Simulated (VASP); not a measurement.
System: Te2Mo, a slab with vacuum.

```
Mo Te
1.0
     3.56136    0.00000    0.00000
    -1.78068    3.08423    0.00000
     0.00000    0.00000   31.53418
Mo Te
1 2
Direct
  0.33333 0.66667 0.28540
  0.66667 0.33333 0.34214
  0.66667 0.33333 0.22867
```

Base run:

| Item | Value |
| --- | --- |
| Program | VASP 6.6.1 |
| Functional | r2SCAN |
| Potentials or basis | VASP PAW PBE potentials, release 64 (Mo_sv, Te) |
| Cutoff | 520 eV |
| k mesh | 6 × 6 × 1 |
| Occupations | gaussian, width 0.01 eV |
| Spin | no spin polarisation |

Its results: band gap on the k mesh 1.12 eV; largest force 0.031 eV/Å.

Question: The run is repeated on the same cell with these changes: functional from r2SCAN to PBE. What comes out?

Answer: Band gap on the k mesh 1.04 eV; largest force 0.244 eV/Å.

Caveats: spin-orbit coupling is left out, which moves the levels of the heavy elements; the PAW data sets were made with another functional, which shifts forces and pressure a little (at least some runs).

A k mesh can miss the band edges.

Wall times with 3 atoms in the input: PBE single point, 3.4 min; r2SCAN single point, 19 min. They ran on one MPI rank of Intel Xeon 8259CL. Launch command: `mpirun -np 1 vasp_std > vasp.out`. This isn't a like-for-like benchmark. The hosts were shared, so the times are rough.
